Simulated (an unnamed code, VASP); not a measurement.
## C: VASP beside the unnamed code

Contents of INCAR:

```
ALGO = Normal ; EDIFF = 1E-6
ENCUT = 520 ; GGA = CA
ISIF = 2 ; ISMEAR = -1
LASPH = T ; LCHARG = F
LREAL = F ; LWAVE = F
NBANDS = 13 ; NELM = 100
PREC = Accurate ; SIGMA = 0.1
```

File KPOINTS:

```
k-points
0
Gamma
  7 7 27
```

POSCAR

```
C
1.0
    5.6182107074      0.0000000000      0.0000000000
   -2.8091053538      4.8655131964      0.0000000000
    0.0000000000      0.0000000000      1.2594328493
C
3
Direct
    0.0000000000      1.0000000000      0.0000000000
    0.3333333333      0.6666666667      0.5000000000
    0.6666666667      0.3333333333      0.5000000000
```

Input for the unnamed code:

```yaml
crystal:
  lattice:
    - [5.6182107074, 0.0, 0.0]
    - [-2.8091053538, 4.8655131964, 0.0]
    - [0.0, 0.0, 1.2594328493]
  atoms:
    - { symbol: C, position: [0.0, 1.0, 0.0] }
    - { symbol: C, position: [0.3333333333, 0.6666666667, 0.5] }
    - { symbol: C, position: [0.6666666667, 0.3333333333, 0.5] }
hamiltonian:
  xc: lda
  pseudopotentials:
    kind: paw
    paw:
      C: "pseudopotentials/C.paw"
basis:
  ecutwfc: 420
  fft_grid_basis: typed
kpoints:
  mp_grid: { grid: [7, 7, 27], shift: [0, 0, 0] }
magnetization:
  spin_polarized: false
scf:
  occupations: { method: fermi_dirac, width: 0.1 }
  lower_state_search: "off"
output:
  stress: true
  write_density: true
  write_potential: true
  elf: true
  volumetric_format: npy
```

Alike in both runs: task single point; functional LDA; k mesh 7 × 7 × 27; occupations fermi-dirac, width 0.1 eV; no spin polarisation.

|  | VASP | unnamed code |
| --- | --- | --- |
| version | VASP 6.6.1 | unnamed code |
| potentials or method | VASP PAW LDA potentials, release 64 (C), cutoff 520 eV | plane waves (420 eV) with PAW, scalar-relativistic |
| valence electrons in the cell | 12 | 12 |

|  | VASP | unnamed code | unnamed code less VASP |
| --- | --- | --- | --- |
| pressure (GPa) | 8.5 | 8.6 | +0.14 |
| traceless stress, the component that is largest in VASP (GPa) | 15.01 | 15.05 | +0.039 |

LDA's correlation is that of Perdew and Zunger in VASP and of Perdew and Wang (1992) in the unnamed code.

Time and hardware:

- unnamed code: 1.9 s of wall time on 2 threads of an Arm Neoverse V1.

Each time is that of a single run on a shared host, so it is rough. A time includes anything else that the run computed. The unnamed code was a development build.
